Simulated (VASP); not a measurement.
A run of VASP 6.6.1:

Contents of INCAR:

```
SYSTEM = BiTe
PREC     = Accurate       ! precision mode
ENCUT    = 520            ! plane-wave cutoff, eV
EDIFF    = 1E-8           ! SCF threshold, eV
ISMEAR   = -1             ! smearing method
SIGMA    = 0.15           ! smearing width, eV
LREAL    = .FALSE.        ! projectors in reciprocal space
LASPH    = .TRUE.         ! aspherical terms in the spheres
NELM     = 80             ! most SCF steps
ALGO     = Normal         ! electronic algorithm
ISIF     = 2              ! what is computed and relaxed
LWAVE    = .FALSE.        ! write WAVECAR
LCHARG   = .FALSE.        ! write CHGCAR
GGA      = PE             ! functional
NBANDS   = 18             ! bands
IBRION   = 8              ! ionic algorithm
NSW      = 1              ! ionic steps
```

Contents of KPOINTS:

```
regular mesh
0
G
  12 12 12
  0 0 0
```

POSCAR

```
BiTe
1.0
    0.0000000000      3.2548539405      3.2548539405
    3.2548539405      0.0000000000      3.2548539405
    3.2548539405      3.2548539405      0.0000000000
Bi Te
1 1
Direct
    0.0000000000      0.0000000000      0.0000000000
    0.5000000000      0.5000000000      0.5000000000
```

Potentials or basis: VASP PAW PBE potentials, release 64 (Bi_d, Te).

Command:

```bash
$ cat potpaw_PBE.64/Bi_d/POTCAR potpaw_PBE.64/Te/POTCAR > POTCAR
$ mpirun -np 1 vasp_std > vasp.out
```

Hardware: 1 thread of Intel(R) Xeon(R) 6975P-C (Granite Rapids), on a shared host.

How long does it take, and how much memory?

It took 5.8 min on 1 thread of Intel(R) Xeon(R) 6975P-C (Granite Rapids), on a shared host, peak memory 0.56 GiB. Counts: scf iterations 48, k points 72.
